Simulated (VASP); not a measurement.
Write the native input for VASP 6.6.1 that does the following.

```
Task                   : single point
Functional             : PBE
Potentials or basis    : VASP PAW PBE potentials, release 64 (Al, Au)
Cutoff                 : 520 eV
k mesh                 : 6 × 6 × 1
Occupations            : gaussian, width 0.1 eV
Spin                   : no spin polarisation
Dipole correction      : yes
Further INCAR settings : ALGO = Normal; EDIFF = 1e-06; NBANDS = 20
```

The structure of AlAu2 lies in POSCAR:

```
AlAu2
1.0
    2.8986398907      0.0000000000      0.0000000000
    0.0000000000      2.8986398907      0.0000000000
    0.0000000000      0.0000000000     29.2340921600
Al Au
1 2
Direct
    0.5000000000      0.5000000000      0.2907564207
    0.0000000000      0.0000000000      0.3500019770
    0.0000000000      0.0000000000      0.2315108645
```

The cell was built from a structure type or drawn by symmetry, and may not be a known phase.

One way to write it, as run:

INCAR

```
PREC = Accurate
ENCUT = 520
EDIFF = 1E-6
ISMEAR = 0
SIGMA = 0.1
LREAL = F
LASPH = T
NELM = 60
ALGO = Normal
ISIF = 2
LWAVE = F
LCHARG = T
LDIPOL = T
IDIPOL = 3
DIPOL = 0.5 0.5 0.291
GGA = PE
LELF = T
LVHAR = T
LVACPOTAV = T
NBANDS = 20
```

KPOINTS

```
Automatic mesh
0
Gamma
  6 6 1
```

Potentials or basis: VASP PAW PBE potentials, release 64 (Al, Au).

Run with:

```sh
$ cat potpaw_PBE.64/Al/POTCAR potpaw_PBE.64/Au/POTCAR > POTCAR
$ mpirun -np 1 vasp_std > vasp.out
```

It gave:

```yaml
Largest_force: 0.005 eV/Å
Band_gap_on_the_k_mesh: zero (an odd number of electrons rules out a gap without spin polarisation)
```

Caveat: the k points lie up to 0.36 Å⁻¹ apart, too coarse for converged energies and pressures of a metal; spin-orbit coupling is left out, which moves the levels of the heavy elements.

It took 26 s on 1 thread of Intel(R) Xeon(R) 6975P-C (Granite Rapids) (shared host), peak memory 0.35 GiB.
